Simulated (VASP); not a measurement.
**In: single point with PBEsol**

Crystal: In.

```
CELL_PARAMETERS angstrom
1.63624 0.94469 8.20746
-1.63624 0.94469 8.20746
0.00000 -1.88937 8.20746
ATOMIC_POSITIONS crystal
In 0.00000 0.00000 0.00000
In 0.77801 0.77801 0.77801
In 0.22199 0.22199 0.22199
```

This cell differs from its parent crystal: equal xx and yy strain of -2 %.

```json
{
  "Program": "VASP 6.6.1",
  "Task": "single point",
  "Functional": "PBEsol",
  "Potentials or basis": "VASP PAW PBE potentials, release 64 (In_d)",
  "Cutoff": "500 eV",
  "k mesh": "14 × 14 × 14",
  "Occupations": "fermi-dirac, width 0.05 eV",
  "Spin": "no spin polarisation",
  "Dipole correction": "no",
  "Second try": "timeout",
  "Further INCAR settings": "ALGO = Normal; EDIFF = 1e-06; NBANDS = 26"
}
```

| Property | Result |
| --- | --- |
| Pressure | 0.4 GPa |
| Largest force | 0.024 eV/Å |
| Band gap on the k mesh | zero (an odd number of electrons rules out a gap without spin polarisation) |

Forces in eV/Å, atoms in the order of the input:
```
In   0.000  0.000  0.000
In   0.000  0.000 -0.024
In   0.000  0.000  0.024
```

Stress tensor (GPa, compression positive):
```
0.36 0.00 0.00
0.00 0.36 0.00
0.00 0.00 0.62
```

Levels at points of the mesh, in eV from the Fermi level:
| k point | band 16 | band 17 | band 18 | band 19 | band 20 | band 21 | band 22 | band 23 |
| --- | --- | --- | --- | --- | --- | --- | --- | --- |
| (0.00, 0.00, 0.00) | -9.81 | -7.35 | -7.32 | 0.23 | 0.25 | 9.27 | 9.27 | 9.35 |
| (0.50, 0.00, 0.00) | -4.78 | -4.26 | -2.98 | -2.89 | -1.28 | -1.14 | 3.23 | 4.07 |
| (0.50, 0.50, 0.00) | -4.53 | -4.29 | -3.52 | -3.22 | -0.54 | -0.34 | 1.80 | 3.31 |
| (0.50, 0.50, 0.50) | -9.21 | -9.19 | -4.64 | -3.64 | 5.53 | 5.58 | 8.85 | 8.85 |

It took 9.4 min on 8 MPI ranks on Intel(R) Xeon(R) Platinum 8259CL CPU @ 2.50GHz (Skylake/Cascade Lake), with other jobs on the host, peak memory 0.83 GiB a rank.

Caveat: the cell differs from its parent crystal (equal xx and yy strain of -2 %); the PAW data sets were made with another functional, which shifts forces and pressure a little; spin-orbit coupling is left out, which moves the levels of the heavy elements.
